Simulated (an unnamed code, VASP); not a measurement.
# One calculation of Ir12CO, two programs

Contents of INCAR:

```
ALGO = Normal
DIPOL = 0.5 0.5 0.299
EDIFF = 1E-6
ENCUT = 520
GGA = PE
IDIPOL = 3
ISIF = 2
ISMEAR = 0
IVDW = 12
LASPH = T
LCHARG = F
LDIPOL = T
LREAL = F
LWAVE = F
NBANDS = 72
NELM = 60
PREC = Accurate
SIGMA = 0.1
```

File KPOINTS:

```
k-points
0
Gamma
  6 6 1
```

File POSCAR:

```
Ir12CO
1.0
    5.4309029927      0.0000000000      0.0000000000
   -2.7154514963      4.7032999572      0.0000000000
    0.0000000000      0.0000000000     23.3903533333
Ir O C
12 1 1
Direct
    0.3333333333      0.1666666667      0.1710106702
    0.3333333333      0.6666666667      0.1710106702
    0.8333333333      0.1666666667      0.1710106702
    0.8333333333      0.6666666667      0.1710106702
    0.1666666667      0.3333333333      0.2637950696
    0.1666666667      0.8333333333      0.2637950696
    0.6666666667      0.3333333333      0.2637950696
    0.6666666667      0.8333333333      0.2637950696
    0.0000000000      0.0000000000      0.3565723533
    0.0000000000      0.5000000000      0.3565723533
    0.5000000000      0.0000000000      0.3565723533
    0.5000000000      0.5000000000      0.3565723533
    0.1666666667      0.3333333333      0.4848303560
    0.1666666667      0.3333333333      0.5339959237
```

Input for the unnamed code:

```yaml
crystal:
  lattice:
    - [5.4309029927, 0.0, 0.0]
    - [-2.7154514963, 4.7032999572, 0.0]
    - [0.0, 0.0, 23.3903533333]
  atoms:
    - { symbol: Ir, position: [0.3333333333, 0.1666666667, 0.1710106702] }
    - { symbol: Ir, position: [0.3333333333, 0.6666666667, 0.1710106702] }
    - { symbol: Ir, position: [0.8333333333, 0.1666666667, 0.1710106702] }
    - { symbol: Ir, position: [0.8333333333, 0.6666666667, 0.1710106702] }
    - { symbol: Ir, position: [0.1666666667, 0.3333333333, 0.2637950696] }
    - { symbol: Ir, position: [0.1666666667, 0.8333333333, 0.2637950696] }
    - { symbol: Ir, position: [0.6666666667, 0.3333333333, 0.2637950696] }
    - { symbol: Ir, position: [0.6666666667, 0.8333333333, 0.2637950696] }
    - { symbol: Ir, position: [0.0, 0.0, 0.3565723533] }
    - { symbol: Ir, position: [0.0, 0.5, 0.3565723533] }
    - { symbol: Ir, position: [0.5, 0.0, 0.3565723533] }
    - { symbol: Ir, position: [0.5, 0.5, 0.3565723533] }
    - { symbol: O, position: [0.1666666667, 0.3333333333, 0.484830356] }
    - { symbol: C, position: [0.1666666667, 0.3333333333, 0.5339959237] }
basis:
  ecutwfc: 420
kpoints:
  mp_grid: { grid: [6, 6, 1] }
hamiltonian:
  xc: pbe
  pseudopotentials: { kind: paw, paw: { folder: soft_1 } }
  dispersion: d3bj
scf:
  occupations: { method: gaussian, width: 0.1 }
output:
  forces: true
  eigenvalues: true
efield:
  axis: 3
  dipole_correction: true
  ramp_width: 0.04
```

Alike in both runs: task single point; functional PBE; dispersion D3(BJ); k mesh 6 × 6 × 1; occupations gaussian, width 0.1 eV; no spin polarisation.

|  | VASP | unnamed code |
| --- | --- | --- |
| version | VASP 6.6.1 | unnamed code |
| potentials or method | VASP PAW PBE potentials, release 64 (Ir, O, C) | scalar-relativistic, plane waves, PAW |
| plane-wave cutoff (eV) | 520 | 420 |
| valence electrons in the cell | 118 | 214 |

VASP gave:

| Property | Result |
| --- | --- |
| gap on the k mesh at the Fermi level (eV) | none |
| rms of the force components (eV/Å) | 0.167 |

Task: What did the unnamed code give for the same quantities?

Result: gap on the k mesh at the Fermi level (eV): none; rms of the force components (eV/Å): 0.343.

Atom by atom the forces differ by 0.179 eV/Å (rms over components). A gap of «none» marks a metal or a gap that the smearing closes. One of these differences is far larger than is usual between the two programs; its cause wasn't traced. VASP's potentials hold 118 valence electrons a cell and the unnamed code's 214, so a difference there can come from the potentials and not from the codes.

Spin-orbit coupling is off throughout. Noted on VASP's run: the standard files for N, O and F lose accuracy on very short bonds.

Run times:

- unnamed code: 12 s of wall time on 4 threads of an Arm Neoverse V2, started by `dft run input.yaml --threads 4 --pin off --max-ram 12288MiB --backend cpu --events-out ev --progress --plain --runs-dir out`.

Each time is that of a single run on a host shared with other jobs, which can slow it. A run may also have computed things that aren't shown. The unnamed code was a development build. These times show the scale of the cost.
